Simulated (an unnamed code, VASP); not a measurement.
Two plane-wave programs on Sc4As3

```
CELL_PARAMETERS angstrom
2.85988 1.65115 5.97386
-2.85988 1.65115 5.97386
0.00000 -3.30231 5.97386
ATOMIC_POSITIONS crystal
Sc 0.50000 0.50000 0.50000
Sc 0.50000 0.50000 0.00000
Sc 0.00000 0.50000 0.50000
Sc 0.50000 0.00000 0.50000
As 0.21208 0.21208 0.21208
As 0.78792 0.78792 0.78792
As 0.00000 0.00000 0.00000
```

Alike in both runs: functional PBE; k mesh 3 × 3 × 3; occupations gaussian, width 0.2 eV; no spin polarisation.

The unnamed code relaxed the structure, and its values are those at the end. VASP's run is a single point on that final structure, the one shown.

|  | VASP | unnamed code |
| --- | --- | --- |
| version | VASP 6.6.1 | unnamed code |
| potentials or method | VASP PAW PBE potentials, release 64 (Sc_sv, As) | scalar-relativistic, plane waves, PAW |
| plane-wave cutoff (eV) | 500 | 420 |
| valence electrons in the cell | 59 | 89 |

```tsv
	VASP	unnamed code	unnamed code less VASP
gap on the k mesh at the Fermi level (eV)	none	none	-
pressure (GPa)	0.2	0.0	-0.14
rms of the force components (eV/Å)	0.008	0.002	-0.0056
```

A gap of «none» marks a metal or a gap that the smearing closes. VASP's potentials hold 59 valence electrons a cell and the unnamed code's 89, so a difference there can come from the potentials and not from the codes.

The k mesh is coarse, so the values compare programs but aren't converged.

Time and hardware:

- unnamed code: 21 s of wall time on 1 thread of an Intel Xeon 6975P-C (Granite Rapids), started by `dft run input.yaml --threads 1 --pin off --max-ram 2560MiB --backend cpu --events-out ev --progress --plain --runs-dir out`.

Each run was timed once on a host shared with other jobs, which can slow it. The unnamed code's time covers its whole relaxation, of 8 steps. The unnamed code was a development build.
